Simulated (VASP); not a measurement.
# NiO (Fm-3m) in VASP: single point with r2SCAN

Aim: the single point of NiO with r2SCAN.

Everything below comes from runs of VASP 6.6.1. Logs are shortened: lines on timing, memory, paths and dates and some standing lists are left out, and cuts for length are marked.

## (1) The cell of the first run

Symmetry: Fm-3m, No. 225, cubic system. Conventional cell: a = 4.170 Å, b = 4.170 Å, c = 4.170 Å, α = 90.00°, β = 90.00°, γ = 90.00°. Ni (site symmetry m-3m) has 6 O at 2.08 Å within 2.8 Å. O (site symmetry m-3m) has 6 Ni at 2.08 Å within 2.8 Å.

## (2) Single point, r2SCAN, collinear spin, ferromagnetic start

Contents of POSCAR:

```
NiO
1.0
    0.0000000000      2.0850000000      2.0850000000
    2.0850000000      0.0000000000      2.0850000000
    2.0850000000      2.0850000000      0.0000000000
Ni O
1 1
Direct
    0.0000000000      0.0000000000      0.0000000000
    0.5000000000      0.5000000000      0.5000000000
```

Contents of INCAR.step1:

```
SYSTEM = NiO
PREC     = Accurate       ! precision mode
ENCUT    = 660            ! plane-wave cutoff, eV
ISMEAR   = -1             ! smearing method
SIGMA    = 0.1            ! smearing width, eV
LREAL    = .FALSE.        ! projectors in reciprocal space
LASPH    = .TRUE.         ! aspherical terms in the spheres
NELM     = 200            ! most SCF steps
ISPIN    = 2              ! spin polarisation
MAGMOM   = 2 0            ! initial moments
LMAXMIX  = 4              ! l up to which the mixer works
NBANDS   = 19             ! bands
GGA      = PE             ! functional
ALGO     = Normal         ! electronic algorithm
EDIFF    = 1E-5           ! SCF threshold, eV
LWAVE    = .TRUE.         ! write WAVECAR
LCHARG   = .FALSE.        ! write CHGCAR
GGA_COMPAT= .FALSE.
```

Contents of INCAR.step2:

```
SYSTEM = NiO
PREC     = Accurate       ! precision mode
ENCUT    = 660            ! plane-wave cutoff, eV
EDIFF    = 1E-6           ! SCF threshold, eV
ISMEAR   = -1             ! smearing method
SIGMA    = 0.1            ! smearing width, eV
LREAL    = .FALSE.        ! projectors in reciprocal space
LASPH    = .TRUE.         ! aspherical terms in the spheres
NELM     = 200            ! most SCF steps
ALGO     = Normal         ! electronic algorithm
ISIF     = 2              ! what is computed and relaxed
LWAVE    = .FALSE.        ! write WAVECAR
LCHARG   = .FALSE.        ! write CHGCAR
ISPIN    = 2              ! spin polarisation
MAGMOM   = 2 0            ! initial moments
LORBIT   = 11             ! projections on sites
LMAXMIX  = 4              ! l up to which the mixer works
METAGGA  = R2SCAN         ! meta-GGA
LMIXTAU  = .TRUE.       
NBANDS   = 19             ! bands
ISTART   = 1            
GGA_COMPAT= .FALSE.
```

Contents of KPOINTS:

```
Automatic mesh
0
G
  6 6 6
  0 0 0
```

Potentials or basis: VASP PAW PBE potentials, release 64 (Ni, O).

Launch:

```bash
$ cat potpaw_PBE.64/Ni/POTCAR potpaw_PBE.64/O/POTCAR > POTCAR
$ cp INCAR.step1 INCAR
$ mpirun -np 1 vasp_std > vasp.out
$ cp INCAR.step2 INCAR
$ mpirun -np 1 vasp_std > vasp.out
```

OUTCAR:

```text
SYSTEM = NiO
   PREC = Accurate
   ENCUT = 660
   EDIFF = 1E-6
   ISMEAR = -1
   LREAL = .FALSE.
   LASPH = .TRUE.
   NELM = 200
   ISIF = 2
   ISPIN = 2
   LORBIT = 11
   METAGGA = R2SCAN
   ISTART = 1

 ion  position               nearest neighbor table
   1  0.000  0.000  0.000-   2 2.08   2 2.08   2 2.08   2 2.08   2 2.08   2 2.08
   2  0.500  0.500  0.500-   1 2.08   1 2.08   1 2.08   1 2.08   1 2.08   1 2.08

  LATTYP: Found a face centered cubic cell.
 ALAT       =     4.1700000000

  Lattice vectors:

 A1 = (   0.0000000000,   2.0850000000,   2.0850000000)
 A2 = (   2.0850000000,   0.0000000000,   2.0850000000)
 A3 = (   2.0850000000,   2.0850000000,   0.0000000000)

Analysis of symmetry for initial positions (statically):
=====================================================================
 Subroutine PRICEL returns:
 Original cell was already a primitive cell.

 Routine SETGRP: Setting up the symmetry group for a
 face centered cubic supercell.

 Subroutine GETGRP returns: Found 48 space group operations
 (whereof 48 operations were pure point group operations)
 out of a pool of 48 trial point group operations.

The static configuration has the point symmetry O_h .

Analysis of symmetry for dynamics (positions and initial velocities):
=====================================================================
 Subroutine PRICEL returns:
 Original cell was already a primitive cell.

 Routine SETGRP: Setting up the symmetry group for a
 face centered cubic supercell.

 Subroutine GETGRP returns: Found 48 space group operations
 (whereof 48 operations were pure point group operations)
 out of a pool of 48 trial point group operations.

The dynamic configuration has the point symmetry O_h .

Analysis of structural, dynamic, and magnetic symmetry:
=====================================================================
 Subroutine PRICEL returns:
 Original cell was already a primitive cell.

 Routine SETGRP: Setting up the symmetry group for a
 face centered cubic supercell.

 Subroutine GETGRP returns: Found 48 space group operations
 (whereof 48 operations were pure point group operations)
 out of a pool of 48 trial point group operations.

The overall configuration has the point symmetry O_h .

 Subroutine INISYM returns: Found 48 space group operations
 (whereof 48 operations are pure point group operations),
 and found     1 'primitive' translations

[... 108 lines left out ...]
  Thomas-Fermi vector in A             =   2.672104
   LORBIT       =     11    0 simple, 1 ext, 2 COOP (PROOUT), +10 PAW based schemes
   METAGGA = R2SCAN    functional components
   LHFCALC =     F    Hartree Fock is set to
   AEXX    =    0.0000 exact exchange contribution
   IVDW    =     0    specifies the selected vdW correction
   LEPSILON=     F    determine dielectric tensor
   LRPA    =     F    only Hartree local field effects (RPA)
 spin polarized calculation
  energy-cutoff  :      660.00
  volume of cell :       18.13
 maximum number of plane-waves:       725
 NGX is ok and might be reduce to    28

 number of electron      15.9999996 magnetization       1.9978569

 Free energy of the ion-electron system (eV)
  ---------------------------------------------------
  ext. energy  EPLUGINS =         0.00000000
  ---------------------------------------------------
  free energy    TOTEN  =       -20.11507728 eV

  energy without entropy =      -20.11393527  energy(sigma->0) =      -20.11450627

 E-fermi :   8.0112     XC(G=0): -13.4373

 val. band max:        7.6017995106   @ k =   0.5000   0.0000   0.0000
 cond. band min:       8.2939088661   @ k =   0.0000   0.0000   0.0000
 fundamental gap:      0.6921093555
 Fermi energy:         8.0111686237

 spin component 1

 k-point     1 :       0.0000    0.0000    0.0000
  band No.  band energies     occupation
      1     -13.5517      1.00000
      2       3.5972      1.00000
      3       3.5972      1.00000
      4       4.4792      1.00000
      5       4.4793      1.00000
      6       4.4793      1.00000
[... 328 lines left out ...]
      5       4.3330      1.00000
      6       4.9361      1.00000
[... 11 lines left out ...]
     18      41.4853      0.00000
     19      44.4940      0.00000
 Fermi energy:         8.0111686237

 spin component 2

 k-point     1 :       0.0000    0.0000    0.0000
  band No.  band energies     occupation
      1     -13.0207      1.00000
      2       5.3618      1.00000
      3       5.3621      1.00000
      4       5.3622      1.00000
      5       5.4534      1.00000
      6       5.4534      1.00000
[... 329 lines left out ...]
      6       6.3688      1.00000
[... 11 lines left out ...]
     18      41.7172      0.00000
     19      45.2360      0.00000

------------------------ aborting loop because EDIFF is reached ----------------------------------------

  FORCE on cell =-STRESS in cart. coord.  units (eV):
  Direction    XX          YY          ZZ          XY          YZ          ZX
  --------------------------------------------------------------------------------------
  -------------------------------------------------------------------------------------
  Total        0.2888697      0.2888697      0.2888697     -0.0000000     -0.0000000      0.0000000
  in kB       25.5307943     25.5307943     25.5307943     -0.0000000     -0.0000000      0.0000000
  external PRESSURE =      25.5307943 kB  Pullay stress =       0.0000000 kB

 VOLUME and BASIS-vectors are now :
 -----------------------------------------------------------------------------
  energy-cutoff  :      660.00
  volume of cell :       18.13
      direct lattice vectors                 reciprocal lattice vectors
     0.000000000  2.085000000  2.085000000    -0.239808153  0.239808153  0.239808153
     2.085000000  0.000000000  2.085000000     0.239808153 -0.239808153  0.239808153
     2.085000000  2.085000000  0.000000000     0.239808153  0.239808153 -0.239808153

 POSITION                                       TOTAL-FORCE (eV/Angst)
 -----------------------------------------------------------------------------------
      0.00000      0.00000      0.00000         0.000000      0.000000     -0.000000
      2.08500      2.08500      2.08500        -0.000000     -0.000000      0.000000
 -----------------------------------------------------------------------------------
    total drift:                                0.000000      0.000000      0.000000

  FREE ENERGIE OF THE ION-ELECTRON SYSTEM (eV)
  ---------------------------------------------------
  free  energy   TOTEN  =       -20.1150772755 eV

  energy  without entropy=      -20.1139352739  energy(sigma->0) =      -20.11450627

 total charge

# of ion       s       p       d       tot
------------------------------------------
    1        0.338   0.423   8.176   8.937
    2        1.551   3.502   0.000   5.053
--------------------------------------------------
tot          1.889   3.925   8.176  13.990

 magnetization (x)

# of ion       s       p       d       tot
------------------------------------------
    1        0.011   0.012   1.668   1.691
    2        0.029   0.247   0.000   0.276
--------------------------------------------------
tot          0.040   0.259   1.668   1.967
```

It took 1.9 min on 1 thread of Intel Xeon 8481C, shared host; peak memory 0.19 GiB.

What came out:

```yaml
Free_energy: -20.1151 eV
Pressure: 2.6 GPa
Band_gap_on_the_k_mesh: 0.69 eV (least direct gap 1.78 eV)
Net_moment: 2.00 μB per cell
Site_moments: Ni +1.69; O +0.28 μB
Valence_electrons_inside_the_program's_atomic_spheres: Ni 8.94; O 5.05
```

Levels at points of the mesh, in eV from the valence-band top:
Spin up:
```tsv
k point	band 7	band 8	band 9	band 10	band 11	band 12
(0.00, 0.00, 0.00)	-2.84	-2.84	-2.84	2.21	18.83	19.70
(0.50, 0.00, 0.00)	-1.84	0.00	0.00	6.36	10.98	14.91
(0.50, 0.50, 0.00)	-3.12	-2.19	-2.19	6.83	11.67	12.78
```
Spin down:
| k point | band 4 | band 5 | band 6 | band 7 | band 8 | band 9 | band 10 | band 11 |
| --- | --- | --- | --- | --- | --- | --- | --- | --- |
| (0.00, 0.00, 0.00) | -2.24 | -2.15 | -2.15 | -2.15 | 0.69 | 0.69 | 2.77 | 18.92 |
| (0.50, 0.00, 0.00) | -4.47 | -1.28 | -1.28 | -0.90 | 3.50 | 3.50 | 6.66 | 11.80 |
| (0.50, 0.50, 0.00) | -3.59 | -3.12 | -1.22 | -1.22 | 1.16 | 1.73 | 7.47 | 12.28 |

Caveat: the k points lie up to 0.43 Å⁻¹ apart; the PAW data sets were made with another functional, which shifts forces and pressure a little; a cell with one magnetic atom can't hold antiferromagnetic order, which such compounds often take. A k mesh can miss the band edges.
